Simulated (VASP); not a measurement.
# BN (F-43m) in VASP: a series of runs

The runs below take BN through single point, with LDA.

Everything below comes from runs of VASP 6.6.1. Logs are shortened: lines on timing, memory, paths and dates and some standing lists are left out, and cuts for length are marked.

## 1. The cell of the first run

Symmetry: F-43m, No. 216, cubic system. The conventional cell has a = 3.580 Å, b = 3.580 Å, c = 3.580 Å, α = 90.00°, β = 90.00°, γ = 90.00°. B (site symmetry -43m) has 4 N at 1.55 Å within 2.1 Å. Within 2.1 Å of N (site symmetry -43m) lie 4 B at 1.55 Å.

## 2. Single point, LDA

The input, INCAR:

```
PREC = Accurate
ENCUT = 1330
EDIFF = 1E-6
ISMEAR = 0
SIGMA = 0.1
LREAL = F
LASPH = T
NELM = 120
ALGO = Normal
ISIF = 2
LWAVE = F
LCHARG = F
GGA = CA
NBANDS = 11
GGA_COMPAT = F
```

The input, KPOINTS:

```
Automatic mesh
0
Gamma
  10 10 10
```

The input, POSCAR:

```
BN
1.0
    0.0000000000      1.7899407191      1.7899407191
    1.7899407191      0.0000000000      1.7899407191
    1.7899407191      1.7899407191      0.0000000000
B N
1 1
Direct
    0.0000000000      0.0000000000      0.0000000000
    0.2500000000      0.2500000000      0.2500000000
```

Potentials or basis: VASP PAW LDA potentials, release 64 (B_h, N_h).

Started as:

```bash
$ cat potpaw_LDA.64/B_h/POTCAR potpaw_LDA.64/N_h/POTCAR > POTCAR
$ mpirun -np 1 vasp_std > vasp.out
```

OUTCAR:

```text
PREC = Accurate
   ENCUT = 1330
   EDIFF = 1E-6
   ISMEAR = 0
   LREAL = F
   LASPH = T
   NELM = 120
   ISIF = 2
   GGA = CA

 ion  position               nearest neighbor table
   1  0.000  0.000  0.000-
   2  0.250  0.250  0.250-

  LATTYP: Found a face centered cubic cell.
 ALAT       =     3.5798814382

  Lattice vectors:

 A1 = (   0.0000000000,   1.7899407191,   1.7899407191)
 A2 = (   1.7899407191,   0.0000000000,   1.7899407191)
 A3 = (   1.7899407191,   1.7899407191,   0.0000000000)

Analysis of symmetry for initial positions (statically):
=====================================================================
 Subroutine PRICEL returns:
 Original cell was already a primitive cell.

 Routine SETGRP: Setting up the symmetry group for a
 face centered cubic supercell.

 Subroutine GETGRP returns: Found 24 space group operations
 (whereof 24 operations were pure point group operations)
 out of a pool of 48 trial point group operations.

The static configuration has the point symmetry T_d .

Analysis of symmetry for dynamics (positions and initial velocities):
=====================================================================
 Subroutine PRICEL returns:
 Original cell was already a primitive cell.

 Routine SETGRP: Setting up the symmetry group for a
 face centered cubic supercell.

 Subroutine GETGRP returns: Found 24 space group operations
 (whereof 24 operations were pure point group operations)
 out of a pool of 48 trial point group operations.

The dynamic configuration has the point symmetry T_d .

 Subroutine INISYM returns: Found 24 space group operations
 (whereof 24 operations are pure point group operations),
 and found     1 'primitive' translations

----------------------------------------------------------------------------------------

                                     Primitive cell

  volume of cell :      11.4695

  direct lattice vectors                    reciprocal lattice vectors
     0.000000000  1.789940719  1.789940719    -0.279338860  0.279338860  0.279338860
     1.789940719  0.000000000  1.789940719     0.279338860 -0.279338860  0.279338860
     1.789940719  1.789940719  0.000000000     0.279338860  0.279338860 -0.279338860

  length of vectors
     2.531358441  2.531358441  2.531358441     0.483829098  0.483829098  0.483829098

  position of ions in fractional coordinates (direct lattice)
     0.000000000  0.000000000  0.000000000
     0.250000000  0.250000000  0.250000000

  ion indices of the primitive-cell ions
   primitive index   ion index
                 1           1
                 2           2

----------------------------------------------------------------------------------------

 KPOINTS: Automatic mesh

Automatic generation of k-mesh.
 Grid dimensions read from file:
 generate k-points for:   10   10   10

 Generating k-lattice:

  Cartesian coordinates                     Fractional coordinates (reciprocal lattice)
    -0.027933886  0.027933886  0.027933886     0.100000000  0.000000000  0.000000000
     0.027933886 -0.027933886  0.027933886     0.000000000  0.100000000  0.000000000
     0.027933886  0.027933886 -0.027933886     0.000000000  0.000000000  0.100000000

  Length of vectors
     0.048382910  0.048382910  0.048382910

  Shift w.r.t. Gamma in fractional coordinates (k-lattice)
     0.000000000  0.000000000  0.000000000

 Subroutine IBZKPT returns following result:
 ===========================================

 Found     47 irreducible k-points:

 Following reciprocal coordinates:
            Coordinates               Weight
  0.000000  0.000000  0.000000      1.000000
  0.100000  0.000000  0.000000      8.000000
  0.200000  0.000000  0.000000      8.000000
  0.300000  0.000000  0.000000      8.000000
  0.400000  0.000000  0.000000      8.000000
  0.500000  0.000000  0.000000      4.000000
[... 16 lines left out ...]
  0.300000  0.300000  0.000000      6.000000
  0.400000  0.300000  0.000000     24.000000
 [... further k-points ...]
   k-points           NKPTS =     47   k-points in BZ     NKDIM =     47   number of bands    NBANDS=     11
   number of dos      NEDOS =    301   number of ions     NIONS =      2
   total plane-waves  NPLWV =  27000
   dimension x,y,z NGX =    30 NGY =   30 NGZ =   30
   dimension x,y,z NGXF=    60 NGYF=   60 NGZF=   60
   ions per type =               1   1
   NGX,Y,Z   is equivalent  to a cutoff of  19.70, 19.70, 19.70 a.u.
   NGXF,Y,Z  is equivalent  to a cutoff of  39.40, 39.40, 39.40 a.u.
 SYSTEM =  unknown system
   PREC   = accura    normal or accurate (medium, high low for compatibility)
   ISTART =      0    job   : 0-new  1-cont  2-samecut
   ICHARG =      2    charge: 1-file 2-atom 10-const
   ISPIN  =      1    spin polarized calculation?
   LNONCOLLINEAR =      F non collinear calculations
   LSORBIT =      F    spin-orbit coupling
   LASPH  =      T    aspherical Exc in radial PAW
   ENCUT  = 1330.0 eV  97.75 Ry    9.89 a.u.   7.53  7.53  7.53*2*pi/ulx,y,z
   NELM   =    120;   NELMIN=  2; NELMDL= -5     # of ELM steps
   EDIFF  = 0.1E-05   stopping-criterion for ELM
   LREAL  =      F    real-space projection
   EDIFFG = 0.1E-04   stopping-criterion for IOM
   NSW    =      0    number of steps for IOM
   IBRION =     -1    ionic relax: 0-MD 1-quasi-New 2-CG
   NFREE  =      0    steps in history (QN), initial steepest desc. (CG)
   ISIF   =      2    stress and relaxation
   ISYM   =      2    0-nonsym 1-usesym 2-fastsym
   POTIM  = 0.5000    time-step for ionic-motion
   TEBEG  =    0.0;   TEEND  =   0.0 temperature during run
   PSTRESS=    0.0 pullay stress
   NELECT =       8.0000    total number of electrons
   NUPDOWN=      -1.0000    fix difference up-down
   EMIN   =  10.00;   EMAX   =-10.00  energy-range for DOS
   EFERMI =   0.00;   METHOD = LEGACY
   ISMEAR =     0;   SIGMA  =   0.10  broadening in eV -4-tet -1-fermi 0-gaus
   EFERMI_NEDOS =   21; number of points for ismear=-14 and -15
   IALGO  =     38    algorithm
   IMIX   =      4    mixing-type and parameters
     AMIX     =   0.40;   BMIX     =  1.00
     AMIX_MAG =   1.60;   BMIX_MAG =  1.00
  volume/ion in A,a.u.               =       5.73        38.70
  Fermi-wavevector in a.u.,A,eV,Ry     =   1.451854  2.743606 28.679436  2.107879
  Thomas-Fermi vector in A             =   2.569303
   LORBIT       =      0    0 simple, 1 ext, 2 COOP (PROOUT), +10 PAW based schemes
   GGA     = CA    functional components
   LHFCALC =     F    Hartree Fock is set to
   AEXX    =    0.0000 exact exchange contribution
   IVDW    =     0    specifies the selected vdW correction
   LEPSILON=     F    determine dielectric tensor
   LRPA    =     F    only Hartree local field effects (RPA)
 non-spin polarized calculation
 Gauss-broadening in eV      SIGMA  =   0.10
  energy-cutoff  :     1330.00
  volume of cell :       11.47
 maximum number of plane-waves:      1295
   NGX = 15   NGY = 15   NGZ = 15

 number of electron       8.0000000 magnetization

 Free energy of the ion-electron system (eV)
  ---------------------------------------------------
  ext. energy  EPLUGINS =         0.00000000
  ---------------------------------------------------
  free energy    TOTEN  =       -19.42112027 eV

  energy without entropy =      -19.42112027  energy(sigma->0) =      -19.42112027

 E-fermi :   9.6604     XC(G=0): -13.4110

 val. band max:        9.2633616407   @ k =   0.0000   0.0000   0.0000
 cond. band min:      13.6456806700   @ k =   0.5000   0.5000   0.0000
 fundamental gap:      4.3823190293
 Fermi energy:         9.6604339464

 k-point     1 :       0.0000    0.0000    0.0000
  band No.  band energies     occupation
      1     -11.1422      2.00000
      2       9.2634      2.00000
      3       9.2634      2.00000
      4       9.2634      2.00000
      5      18.0889      0.00000
      6      18.0889      0.00000
      7      18.0889      0.00000
      8      20.1814      0.00000
      9      34.3143      0.00000
     10      37.3996      0.00000
     11      37.3996      0.00000

 k-point     2 :       0.1000    0.0000    0.0000
  band No.  band energies     occupation
      1     -10.8927      2.00000
      2       7.9774      2.00000
      3       8.9988      2.00000
      4       8.9988      2.00000
      5      18.4457      0.00000
      6      18.4857      0.00000
      7      18.4857      0.00000
      8      20.9032      0.00000
      9      33.8602      0.00000
     10      34.6176      0.00000
     11      34.6176      0.00000

 k-point     3 :       0.2000    0.0000    0.0000
  band No.  band energies     occupation
      1     -10.1563      2.00000
      2       5.2168      2.00000
      3       8.4071      2.00000
      4       8.4071      2.00000
      5      18.9617      0.00000
      6      19.3013      0.00000
      7      19.3013      0.00000
      8      22.4336      0.00000
      9      33.0239      0.00000
     10      33.1085      0.00000
     11      33.1085      0.00000

 k-point     4 :       0.3000    0.0000    0.0000
  band No.  band energies     occupation
      1      -8.9858      2.00000
      2       2.1932      2.00000
      3       7.8111      2.00000
      4       7.8111      2.00000
      5      19.4217      0.00000
      6      19.8710      0.00000
      7      19.8710      0.00000
      8      23.6854      0.00000
      9      32.5772      0.00000
     10      33.3741      0.00000
     11      33.3741      0.00000
[... 239 lines left out ...]
 k-point    22 :      -0.2000    0.2000    0.0000
  band No.  band energies     occupation
      1      -8.5991      2.00000
      2       3.0112      2.00000
      3       4.8723      2.00000
      4       7.9225      2.00000
      5      19.9383      0.00000
      6      20.2934      0.00000
      7      20.9141      0.00000
      8      23.3366      0.00000
      9      30.6654      0.00000
     10      31.6207      0.00000
     11      36.4312      0.00000

 k-point    23 :       0.3000    0.3000    0.0000
  band No.  band energies     occupation
      1      -8.2847      2.00000
      2       4.0531      2.00000
      3       5.4672      2.00000
      4       5.4672      2.00000
      5      15.3941      0.00000
      6      20.1685      0.00000
      7      24.1534      0.00000
      8      24.1534      0.00000
      9      28.2533      0.00000
     10      36.9856      0.00000
     11      41.5775      0.00000

 k-point    24 :       0.4000    0.3000    0.0000
  band No.  band energies     occupation
      1      -7.2345      2.00000
      2       2.4338      2.00000
      3       4.6079      2.00000
      4       5.0462      2.00000
      5      15.3413      0.00000
      6      19.9938      0.00000
      7      24.9711      0.00000
      8      25.0135      0.00000
      9      29.1765      0.00000
     10      36.6757      0.00000
     11      41.4013      0.00000

 [... further k-points ...]

------------------------ aborting loop because EDIFF is reached ----------------------------------------

  FORCE on cell =-STRESS in cart. coord.  units (eV):
  Direction    XX          YY          ZZ          XY          YZ          ZX
  --------------------------------------------------------------------------------------
  -------------------------------------------------------------------------------------
  Total        0.0664093      0.0664093      0.0664093      0.0000000     -0.0000000     -0.0000000
  in kB        9.2766978      9.2766978      9.2766978      0.0000000     -0.0000000     -0.0000000
  external PRESSURE =       9.2766978 kB  Pullay stress =       0.0000000 kB

 VOLUME and BASIS-vectors are now :
 -----------------------------------------------------------------------------
  energy-cutoff  :     1330.00
  volume of cell :       11.47
      direct lattice vectors                 reciprocal lattice vectors
     0.000000000  1.789940719  1.789940719    -0.279338860  0.279338860  0.279338860
     1.789940719  0.000000000  1.789940719     0.279338860 -0.279338860  0.279338860
     1.789940719  1.789940719  0.000000000     0.279338860  0.279338860 -0.279338860

 POSITION                                       TOTAL-FORCE (eV/Angst)
 -----------------------------------------------------------------------------------
      0.00000      0.00000      0.00000        -0.000000      0.000000      0.000000
      0.89497      0.89497      0.89497         0.000000     -0.000000      0.000000
 -----------------------------------------------------------------------------------
    total drift:                                0.000000      0.000000     -0.000000

  FREE ENERGIE OF THE ION-ELECTRON SYSTEM (eV)
  ---------------------------------------------------
  free  energy   TOTEN  =       -19.4211202737 eV

  energy  without entropy=      -19.4211202737  energy(sigma->0) =      -19.42112027
```

Wall time 15 s (1 thread of AMD EPYC 7R13 (Zen 3), shared host); peak memory 0.12 GiB.

Results:

- Free energy: -19.4211 eV
- Pressure: 0.9 GPa
- Band gap on the k mesh: 4.38 eV (least direct gap 8.83 eV)

[end of part 1 of 2]
